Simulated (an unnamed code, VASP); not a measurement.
**Two plane-wave programs on AlNi2**

```
Al Ni
1.0
     3.97490    0.00000    0.00000
    -1.98745    3.44236    0.00000
     0.00000    0.00000    4.90604
Al Ni
2 4
Direct
  0.33333 0.66667 0.19869
  0.66667 0.33333 0.81354
  0.33333 0.66667 0.68506
  0.66667 0.33333 0.30999
  0.00000 0.00000 0.49996
  0.00000 0.00000 0.99936
```

Alike in both runs: task single point; functional PBEsol; k mesh 12 × 12 × 10; occupations gaussian, width 0.15 eV; no spin polarisation.

```csv
,VASP,unnamed code
version,VASP 6.6.1,unnamed code
potentials or method,"VASP PAW PBE potentials, release 64 (Al, Ni), cutoff 600 eV","scalar-relativistic, plane waves, PAW"
valence electrons in the cell,46,78
```

VASP gave:

| Item | Value |
| --- | --- |
| gap on the k mesh at the Fermi level (eV) | none |
| pressure (GPa) | 0.2 |
| traceless stress, the component that is largest in VASP (GPa) | 0.05 |
| rms of the force components (eV/Å) | 0.129 |

**Question.** What did the unnamed code give for the same quantities?

**Answer.** gap on the k mesh at the Fermi level (eV): none; pressure (GPa): 0.1; traceless stress, the component that is largest in VASP (GPa): 0.07; rms of the force components (eV/Å): 0.129.

VASP's potentials were made for PBE, not for PBEsol. Atom by atom the forces differ by 0.004 eV/Å (rms over components). A gap of «none» marks a metal or a gap that the smearing closes. VASP's potentials hold 46 valence electrons a cell and the unnamed code's 78, so a difference there can come from the potentials and not from the codes.

Run times:

|  | VASP | unnamed code |
| --- | --- | --- |
| wall time | not given | 42 s |
| run on | 1 core | 2 threads |
| processor | virtual AMD Turin | Intel Xeon at 2.5 GHz (Skylake/Cascade Lake) |
| launch command | `mpirun -np 1 vasp_std > vasp.out` | `dft run input.yaml --threads 2 --pin off --max-ram 5120MiB --backend cpu --events-out ev --progress --plain --runs-dir out` |

Each time is that of a single run on a host shared with other jobs, which can slow it. A time includes anything else that the run computed. The unnamed code was a development build. These times show the scale of the cost.
